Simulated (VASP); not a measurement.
# BaTiO3: single point with LDA+U

The system is BaTiO3.

```
Ba Ti O
1.0
     4.53388   -2.93796   -2.84449
    -4.17915   -2.17324    2.57872
    -4.67624    2.67138   -2.77803
Ba Ti O
2 2 6
Direct
  0.99294 0.49864 0.49912
  0.99812 0.99664 0.00014
  0.49527 0.25090 0.73929
  0.49333 0.75158 0.24081
  0.51082 0.50216 0.01063
  0.51041 0.00231 0.50870
  0.49548 0.49574 0.49913
  0.49557 0.99266 0.99920
  0.01119 0.00687 0.50887
  0.00442 0.50250 0.00167
```

| Property | Result |
| --- | --- |
| Program | VASP 6.6.1 |
| Task | single point |
| Functional | LDA |
| Potentials or basis | VASP PAW LDA potentials, release 64 (Ba_sv, Ti_sv, O) |
| Cutoff | 600 eV |
| k mesh | 7 × 7 × 6 |
| Occupations | fermi-dirac, width 0.05 eV |
| Spin | no spin polarisation |
| Hubbard terms | Ti d U = 1.0 eV |
| Dipole correction | no |
| Further INCAR settings | ALGO = Normal; EDIFF = 1e-06; NBANDS = 51 |

```
Pressure               : 6.5 GPa
Largest force          : 1.149 eV/Å
Band gap on the k mesh : 0.94 eV
```

Forces in eV/Å, atoms in the order of the input:
```
Ba   0.121 -0.251 -0.106
Ba  -0.021 -0.219  0.118
Ti   0.095  0.794 -0.675
Ti   0.183  0.645 -0.613
O   -0.253  0.169  0.129
O   -0.172  0.250  0.189
O    0.048 -0.856  0.436
O   -0.018 -1.005  0.556
O    0.031  0.305  0.088
O   -0.015  0.168 -0.122
```

Stress tensor (GPa, compression positive):
```
-13.63  12.96  -4.69
 12.96  29.22 -15.07
 -4.69 -15.07   4.04
```

Levels at points of the mesh, in eV from the valence-band top:
| k point | band 37 | band 38 | band 39 | band 40 | band 41 | band 42 | band 43 | band 44 |
| --- | --- | --- | --- | --- | --- | --- | --- | --- |
| (0.00, 0.00, 0.00) | -0.52 | -0.19 | -0.11 | 0.00 | 0.94 | 1.37 | 1.57 | 2.84 |
| (0.00, 0.00, 0.50) | -0.66 | -0.63 | -0.30 | -0.20 | 2.40 | 2.45 | 2.93 | 2.97 |

Eigenvalues of the final occupation matrices:
```tsv
site	spin	trace	eigenvalues
site 3 d	1	0.92	0.11 0.14 0.15 0.21 0.31
site 3 d	2	0.92	0.11 0.14 0.15 0.21 0.31
site 4 d	1	0.92	0.11 0.14 0.15 0.21 0.32
site 4 d	2	0.92	0.11 0.14 0.15 0.21 0.32
```

Wall time 7 min on 4 MPI ranks on Intel(R) Xeon(R) Platinum 8488C (Sapphire Rapids), with other jobs on the host, peak memory 0.96 GiB a rank.

Caveat: the stress differs along the axes, from -14 to 29 GPa; spin-orbit coupling is left out, which moves the levels of the heavy elements; forces of over 1 eV/Å act on the atoms, so gaps and moduli don't describe the material at rest. A k mesh can miss the band edges.
